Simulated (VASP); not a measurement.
# CoO (Fm-3m) in VASP: a series of runs, part 2 of 2

VASP 6.6.1. Earlier steps stand in the parts before.

### Step 3. Single point, PBE+U, collinear spin, ferromagnetic start

This run uses another cell than the first one, of 9.74 Å³/atom.

Contents of INCAR:

```
SYSTEM = CoO
PREC     = Accurate       ! precision mode
ENCUT    = 600            ! plane-wave cutoff, eV
EDIFF    = 1E-6           ! SCF threshold, eV
ISMEAR   = 0              ! smearing method
SIGMA    = 0.15           ! smearing width, eV
LREAL    = .False.        ! projectors in reciprocal space
LASPH    = .True.         ! aspherical terms in the spheres
NELM     = 200            ! most SCF steps
ALGO     = Normal         ! electronic algorithm
ISIF     = 2              ! what is computed and relaxed
LWAVE    = .False.        ! write WAVECAR
LCHARG   = .False.        ! write CHGCAR
ISPIN    = 2              ! spin polarisation
MAGMOM   = 2.79 0.28      ! initial moments
LORBIT   = 11             ! projections on sites
LMAXMIX  = 4              ! l up to which the mixer works
LDAU     = .True.         ! DFT+U
LDAUTYPE = 2            
LDAUL    = 2 -1           ! shell
LDAUU    = 3.32 0         ! U, eV
LDAUJ    = 0 0          
LDAUPRINT= 1            
GGA      = PE             ! functional
NBANDS   = 18             ! bands
GGA_COMPAT= .False.
```

Contents of KPOINTS:

```
Automatic mesh
0
Gamma
  14 14 14
  0 0 0
```

Contents of POSCAR:

```
CoO
1.0
    0.0000000000      2.1354981568      2.1354981568
    2.1354981568      0.0000000000      2.1354981568
    2.1354981568      2.1354981568      0.0000000000
Co O
1 1
Direct
    0.0000000000      0.0000000000      0.0000000000
    0.5000000000      0.5000000000      0.5000000000
```

Potentials or basis: VASP PAW PBE potentials, release 64 (Co, O).

Command:

```
> cat potpaw_PBE.64/Co/POTCAR potpaw_PBE.64/O/POTCAR > POTCAR
> mpirun -np 1 vasp_std > vasp.out
```

OUTCAR:

```text
SYSTEM = CoO
   PREC = Accurate
   ENCUT = 600
   EDIFF = 1E-6
   ISMEAR = 0
   LREAL = .False.
   LASPH = .True.
   NELM = 200
   ISIF = 2
   ISPIN = 2
   LORBIT = 11
   GGA = PE

 ion  position               nearest neighbor table
   1  0.000  0.000  0.000-   2 2.14   2 2.14   2 2.14   2 2.14   2 2.14   2 2.14
   2  0.500  0.500  0.500-   1 2.14   1 2.14   1 2.14   1 2.14   1 2.14   1 2.14

  LATTYP: Found a face centered cubic cell.
 ALAT       =     4.2709963136

  Lattice vectors:

 A1 = (   0.0000000000,   2.1354981568,   2.1354981568)
 A2 = (   2.1354981568,   0.0000000000,   2.1354981568)
 A3 = (   2.1354981568,   2.1354981568,   0.0000000000)

[... 1257 lines left out ...]

 VOLUME and BASIS-vectors are now :
 -----------------------------------------------------------------------------
  energy-cutoff  :      600.00
  volume of cell :       19.48
      direct lattice vectors                 reciprocal lattice vectors
     0.000000000  2.135498157  2.135498157    -0.234137406  0.234137406  0.234137406
     2.135498157  0.000000000  2.135498157     0.234137406 -0.234137406  0.234137406
     2.135498157  2.135498157  0.000000000     0.234137406  0.234137406 -0.234137406

 POSITION                                       TOTAL-FORCE (eV/Angst)
 -----------------------------------------------------------------------------------
      0.00000      0.00000      0.00000        -0.000000     -0.000000     -0.000000
      2.13550      2.13550      2.13550         0.000000      0.000000      0.000000
 -----------------------------------------------------------------------------------
    total drift:                                0.000000     -0.000000     -0.000000

  FREE ENERGIE OF THE ION-ELECTRON SYSTEM (eV)
  ---------------------------------------------------
  free  energy   TOTEN  =       -11.3155866121 eV

  energy  without entropy=      -11.2650114611  energy(sigma->0) =      -11.29029904

 total charge

# of ion       s       p       d       tot
------------------------------------------
    1        0.295   0.357   7.134   7.786
    2        1.549   3.445   0.000   4.994
--------------------------------------------------
tot          1.844   3.802   7.134  12.780

 magnetization (x)

# of ion       s       p       d       tot
------------------------------------------
    1        0.021   0.017   2.691   2.729
    2        0.023   0.231   0.000   0.254
--------------------------------------------------
tot          0.044   0.249   2.691   2.984
```

OSZICAR:

```text
N       E                     dE             d eps       ncg     rms          rms(c)
DAV:   1     0.884964671934E+02    0.88496E+02   -0.74566E+03  7744   0.108E+03
DAV:   2    -0.732952364708E+01   -0.95826E+02   -0.82351E+02  7886   0.238E+02
DAV:   3    -0.132480224586E+02   -0.59185E+01   -0.58133E+01  8650   0.625E+01
DAV:   4    -0.133101586476E+02   -0.62136E-01   -0.62081E-01  8928   0.615E+00
DAV:   5    -0.133114691993E+02   -0.13106E-02   -0.13104E-02  9072   0.885E-01    0.154E+01
DAV:   6    -0.118676062045E+02    0.14439E+01   -0.14637E+01  9596   0.630E+01    0.181E+01
DAV:   7    -0.112939026019E+02    0.57370E+00   -0.42791E+00  8782   0.408E+01    0.816E+00
DAV:   8    -0.113081428574E+02   -0.14240E-01   -0.26908E-01  9188   0.961E+00    0.442E+00
DAV:   9    -0.113350952837E+02   -0.26952E-01   -0.22928E-01 11674   0.790E+00    0.192E+00
DAV:  10    -0.113146985456E+02    0.20397E-01   -0.76056E-02 10550   0.552E+00    0.231E-01
DAV:  11    -0.113156639226E+02   -0.96538E-03   -0.84274E-03  9706   0.100E+00    0.141E-01
DAV:  12    -0.113155867998E+02    0.77123E-04   -0.46988E-04 10076   0.331E-01    0.668E-02
DAV:  13    -0.113155764290E+02    0.10371E-04   -0.11602E-04 11100   0.159E-01    0.264E-02
DAV:  14    -0.113155860280E+02   -0.95990E-05   -0.21339E-05  9152   0.597E-02    0.211E-02
DAV:  15    -0.113155866121E+02   -0.58406E-06   -0.30400E-06  6860   0.406E-02
   1 F= -.11315587E+02 E0= -.11290299E+02  d E =-.505752E-01  mag=     2.9979
```

stdout:

```text
POSCAR found type information on POSCAR CoO
 POSCAR found :  2 types and       2 ions
 scaLAPACK will be used
 LDA part: xc-table for (Slater+PW92), standard interpolation
 POSCAR, INCAR and KPOINTS ok, starting setup
 FFT: planning ... GRIDC
 FFT: planning ... GRID_SOFT
 FFT: planning ... GRID
 WAVECAR not read
 entering main loop
```

It took 73 s on 1 thread of Intel Xeon (Emerald Rapids), shared host; peak memory 0.2 GiB.

What came out:

| Item | Value |
| --- | --- |
| Free energy | -11.3156 eV |
| Pressure | -3.1 GPa |
| Band gap on the k mesh | zero (filled and empty bands overlap) |
| Net moment | 3.00 μB per cell |
| Site moments | Co +2.73; O +0.25 μB |
| Valence electrons inside the program's atomic spheres | Co 7.79; O 4.99 |

Levels at points of the mesh, in eV from the Fermi level:
Spin up:
```tsv
k point	band 5	band 6	band 7	band 8	band 9	band 10	band 11	band 12	band 13	band 14
(0.00, 0.00, 0.00)	-4.13	-4.13	-2.35	-2.35	-2.35	1.56	17.43	17.71	17.71	17.71
(0.50, 0.00, 0.00)	-3.51	-3.51	-2.61	-0.15	-0.15	5.64	9.85	13.92	13.92	20.29
(0.50, 0.50, 0.00)	-3.70	-3.58	-3.58	-3.23	-3.23	6.31	10.44	11.41	16.25	16.25
```
Spin down:
```
           k point  band 4  band 5  band 6  band 7  band 8  band 9
(0.00, 0.00, 0.00)   -1.87   -1.10   -1.10   -1.10    1.80    1.80
(0.50, 0.00, 0.00)   -3.67   -0.09   -0.09    0.21    4.15    4.15
(0.50, 0.50, 0.00)   -3.12   -2.15    0.06    0.06    2.29    2.67
```

Eigenvalues of the final occupation matrices:
| site | spin | trace | eigenvalues |
| --- | --- | --- | --- |
| site 1 d | 1 | 4.92 | 0.97 0.97 0.97 1.01 1.01 |
| site 1 d | 2 | 2.23 | 0.13 0.13 0.66 0.66 0.66 |

Caveat: the cell stands under tension; a cell with one magnetic atom can't hold antiferromagnetic order, which such compounds often take.

### Step 4. Single point, PBE+U, collinear spin, ferromagnetic start (10.03 Å³/atom)

This run uses another cell than the first one, of 10.03 Å³/atom.

Contents of INCAR:

```
SYSTEM = CoO
ALGO = Normal ; EDIFF = 1E-6
ENCUT = 700 ; GGA = PE
GGA_COMPAT = .False. ; ISIF = 2
ISMEAR = 0 ; ISPIN = 2
LASPH = .True. ; LCHARG = .True.
LDAU = .True. ; LDAUJ = 0 0
LDAUL = 2 -1 ; LDAUPRINT = 1
LDAUTYPE = 2 ; LDAUU = 3.32 0
LELF = .True. ; LMAXMIX = 4
LORBIT = 11 ; LREAL = .False.
LVHAR = .True. ; LWAVE = .False.
MAGMOM = 2.79 0.28 ; NBANDS = 22
NELM = 200 ; PREC = Accurate
SIGMA = 0.1
```

Contents of KPOINTS:

```
k-points
0
Gamma
  16 16 16
  0 0 0
```

Contents of POSCAR:

```
CoO
1.0
    0.0000000000      2.1566430802      2.1566430802
    2.1566430802      0.0000000000      2.1566430802
    2.1566430802      2.1566430802      0.0000000000
Co O
1 1
Direct
    0.0000000000      0.0000000000      0.0000000000
    0.5000000000      0.5000000000      0.5000000000
```

Potentials or basis: VASP PAW PBE potentials, release 64 (Co_sv, O).

Command:

```
> cat potpaw_PBE.64/Co_sv/POTCAR potpaw_PBE.64/O/POTCAR > POTCAR
> mpirun -np 1 vasp_std > vasp.out
```

It took 4.7 min on 1 thread of AMD EPYC 7R43 (Zen 3), shared host; peak memory 0.24 GiB.

Results (log left out):

```
Free energy                                           : -11.0418 eV
Pressure                                              : -6.9 GPa
Band gap on the k mesh                                : zero (filled and empty bands overlap)
Net moment                                            : 3.00 μB per cell
Site moments                                          : Co +2.69; O +0.25 μB
Valence electrons inside the program's atomic spheres : Co 14.86; O 4.99
```

Levels at points of the mesh, in eV from the Fermi level:
Spin up:
```csv
k point,band 10,band 11,band 12,band 13,band 14,band 15,band 16,band 17
"(0.00, 0.00, 0.00)",-4.07,-2.48,-2.48,-2.48,1.14,17.01,17.71,17.71
"(0.50, 0.00, 0.00)",-3.50,-2.68,-0.31,-0.31,5.29,9.35,13.44,13.44
"(0.50, 0.50, 0.00)",-3.67,-3.67,-3.24,-3.24,5.85,9.99,11.39,15.64
```
Spin down:
```csv
k point,band 6,band 7,band 8,band 9,band 10,band 11,band 12,band 13,band 14,band 15
"(0.00, 0.00, 0.00)",-2.02,-2.02,-2.02,-1.05,-1.05,-1.05,1.63,1.73,1.73,16.82
"(0.50, 0.00, 0.00)",-6.96,-3.76,-3.76,-0.09,-0.09,0.18,4.02,4.02,5.52,10.10
"(0.50, 0.50, 0.00)",-5.76,-3.25,-3.25,-2.07,0.07,0.07,2.23,2.56,6.75,10.37
```

Eigenvalues of the final occupation matrices:
```csv
site,spin,trace,eigenvalues
site 1 d,1,4.68,0.92 0.92 0.92 0.95 0.95
site 1 d,2,2.01,0.09 0.09 0.61 0.61 0.61
```

Caveat: the cell stands under tension; a cell with one magnetic atom can't hold antiferromagnetic order, which such compounds often take. The state reached can hang on the start; a lower one may exist.

### Step 5. Single point, PBE+U, collinear spin, ferromagnetic start

This run uses another cell than the first one, of 9.68 Å³/atom.

Contents of INCAR:

```
PREC = Accurate
ENCUT = 600
EDIFF = 1E-6
ISMEAR = 0
SIGMA = 0.1
LREAL = False
LASPH = True
NELM = 200
ALGO = Normal
ISIF = 2
LWAVE = False
LCHARG = False
ISPIN = 2
MAGMOM = 3 0
LORBIT = 11
LMAXMIX = 4
LDAU = True
LDAUTYPE = 2
LDAUL = 2 -1
LDAUU = 3.32 0
LDAUJ = 0 0
LDAUPRINT = 1
GGA = PE
NBANDS = 18
GGA_COMPAT = False
```

Contents of KPOINTS:

```
Automatic mesh
0
Gamma
  8 8 8
```

Contents of POSCAR:

```
CoO
1.0
    0.0000000000      2.1315000000      2.1315000000
    2.1315000000      0.0000000000      2.1315000000
    2.1315000000      2.1315000000      0.0000000000
Co O
1 1
Direct
    0.0000000000      0.0000000000      0.0000000000
    0.5000000000      0.5000000000      0.5000000000
```

Potentials or basis: VASP PAW PBE potentials, release 64 (Co, O).

Command:

```
> cat potpaw_PBE.64/Co/POTCAR potpaw_PBE.64/O/POTCAR > POTCAR
> mpirun -np 1 vasp_std > vasp.out
```

It took 15 s on 1 thread of Intel Xeon 8481C, shared host; peak memory 0.16 GiB.

Results (log left out):

- Free energy: -11.3029 eV
- Pressure: -2.4 GPa
- Band gap on the k mesh: zero (filled and empty bands overlap)
- Net moment: 3.00 μB per cell
- Site moments: Co +2.73; O +0.26 μB
- Valence electrons inside the program's atomic spheres: Co 7.79; O 5.00

Levels at points of the mesh, in eV from the Fermi level:
Spin up:
| k point | band 5 | band 6 | band 7 | band 8 | band 9 | band 10 | band 11 | band 12 | band 13 | band 14 |
| --- | --- | --- | --- | --- | --- | --- | --- | --- | --- | --- |
| (0.00, 0.00, 0.00) | -4.15 | -4.15 | -2.39 | -2.39 | -2.39 | 1.58 | 17.44 | 17.73 | 17.73 | 17.73 |
| (0.50, 0.00, 0.00) | -3.53 | -3.53 | -2.62 | -0.15 | -0.15 | 5.65 | 9.89 | 13.95 | 13.95 | 20.35 |
| (0.50, 0.50, 0.00) | -3.70 | -3.62 | -3.62 | -3.24 | -3.24 | 6.34 | 10.47 | 11.42 | 16.31 | 16.31 |
Spin down:
```
           k point  band 2  band 3  band 4  band 5  band 6  band 7  band 8  band 9  band 10  band 11
(0.00, 0.00, 0.00)   -1.90   -1.90   -1.90   -1.12   -1.12   -1.12    1.78    1.78     2.10    17.29
(0.50, 0.00, 0.00)   -7.02   -3.71   -3.71   -0.10   -0.10    0.21    4.15    4.15     5.90    10.67
(0.50, 0.50, 0.00)   -5.75   -3.16   -3.16   -2.18    0.05    0.05    2.27    2.67     7.28    10.86
```

Eigenvalues of the final occupation matrices:
| site | spin | trace | eigenvalues |
| --- | --- | --- | --- |
| site 1 d | 1 | 4.93 | 0.97 0.97 0.97 1.01 1.01 |
| site 1 d | 2 | 2.24 | 0.14 0.14 0.65 0.65 0.65 |

Caveat: a cell with one magnetic atom can't hold antiferromagnetic order, which such compounds often take. The state reached can hang on the start; a lower one may exist.

### Step 6. Overview

| potentials or basis | cell | k mesh | cutoff (eV) | smearing | gap on the mesh (eV) | pressure (GPa) | moment (μB) |
| --- | --- | --- | --- | --- | --- | --- | --- |
| VASP PAW PBE potentials, release 64 (Co_sv, O) | a = 2.958 Å, angles 60.0°, 2 atoms | 16 × 16 × 16 | 700 | gaussian 0.1 eV | none | 10.8 | 3.00 |
| VASP PAW PBE potentials, release 64 (Co, O) | a = 3.020 Å, angles 60.0°, 2 atoms | 14 × 14 × 14 | 600 | gaussian 0.15 eV | none | -3.1 | 3.00 |
| VASP PAW PBE potentials, release 64 (Co_sv, O) | a = 3.050 Å, angles 60.0°, 2 atoms | 16 × 16 × 16 | 700 | gaussian 0.1 eV | none | -6.9 | 3.00 |
| VASP PAW PBE potentials, release 64 (Co, O) | a = 3.014 Å, angles 60.0°, 2 atoms | 8 × 8 × 8 | 600 | gaussian 0.1 eV | none | -2.4 | 3.00 |

Alike in all rows: task single point; level PBE+U; spin collinear, ferromagnetic start; Co d U = 3.32 eV.

Caveats: a cell with one magnetic atom can't hold antiferromagnetic order, which such compounds often take; the cell stands under tension (at least some runs); the cell stands under pressure (at least some runs).

Absolute energies hang on the potentials; compare differences alone.
